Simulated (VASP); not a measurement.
Set up this calculation in VASP 6.6.1, as the native input.

```yaml
Task: G0W0 quasiparticle levels
Functional: PBE
Potentials_or_basis: VASP PAW PBE potentials, release 64 (Mg_GW, Se_GW)
Cutoff: 500 eV
k_mesh: 4 × 4 × 4
Occupations: gaussian, width 0.01 eV
Spin: no spin polarisation
Dipole_correction: no
GW_scheme: G0W0
GW_iterations: 1
Cutoff_of_the_response_function: 150
Frequency_points: 96
Empty_bands: 219
Further_INCAR_settings: ALGO = EVGW0; EDIFF = 1e-08; NBANDS = 223
```

MgSe:

```
Mg Se
1.0
     0.00000    2.97354    2.97354
     2.97354    0.00000    2.97354
     2.97354    2.97354    0.00000
Mg Se
1 1
Cartesian
  0.0000 0.0000 0.0000
  1.4868 1.4868 1.4868
```

One way to write it, as run:

POSCAR

```
MgSe
1.0
    0.0000000000      2.9735414862      2.9735414862
    2.9735414862      0.0000000000      2.9735414862
    2.9735414862      2.9735414862      0.0000000000
Mg Se
1 1
Direct
    0.0000000000      0.0000000000      0.0000000000
    0.2500000000      0.2500000000      0.2500000000
```

INCAR.step1

```
  PREC = Accurate
  ENCUT = 500
  EDIFF = 1E-8
  ISMEAR = 0
  SIGMA = 0.01
  LREAL = False
  LASPH = True
  NELM = 80
  ALGO = Normal
  LWAVE = True
  LCHARG = False
  GGA = PE
```

INCAR.step2

```
  PREC = Accurate
  ENCUT = 500
  EDIFF = 1E-8
  ISMEAR = 0
  SIGMA = 0.01
  LREAL = False
  LASPH = True
  NELM = 1
  ALGO = Exact
  LWAVE = True
  LCHARG = False
  GGA = PE
  NBANDS = 223
  LOPTICS = True
  ISTART = 1
```

INCAR.step3

```
  PREC = Accurate
  ENCUT = 500
  EDIFF = 1E-8
  ISMEAR = 0
  SIGMA = 0.01
  LREAL = False
  LASPH = True
  ALGO = EVGW0
  LWAVE = False
  LCHARG = False
  GGA = PE
  NELMGW = 1
  NBANDS = 223
  ENCUTGW = 150.0
  NOMEGA = 96
  PRECFOCK = Fast
  ISTART = 1
  NBANDSGW = 12
  OMEGAMAX = 20
```

KPOINTS

```
Automatic mesh
0
Gamma
  4 4 4
```

Potentials or basis: VASP PAW PBE potentials, release 64 (Mg_GW, Se_GW).

Run with:

```bash
$ cat potpaw_PBE.64/Mg_GW/POTCAR potpaw_PBE.64/Se_GW/POTCAR > POTCAR
$ cp INCAR.step1 INCAR
$ mpirun -np 1 vasp_std > vasp.out
$ cp INCAR.step2 INCAR
$ mpirun -np 1 vasp_std > vasp.out
$ cp INCAR.step3 INCAR
$ mpirun -np 1 vasp_std > vasp.out
```

It gave:

```
Quasiparticle gap                                   : 4.17 eV
Least direct quasiparticle gap                      : 4.17 eV
Band gap of the starting levels on the mesh         : 2.62 eV
Least direct gap of the starting levels on the mesh : 2.62 eV
```

Caveat: the k points lie up to 0.46 Å⁻¹ apart; bands, screening cutoff and mesh are small and nothing is extrapolated, so the quasiparticle values aren't converged; the structure was generated, so it needn't be the stable form of MgSe.

It took 2.4 min on 1 thread of Intel(R) Xeon(R) 6975P-C (Granite Rapids), with other jobs on the host, peak memory 0.64 GiB.
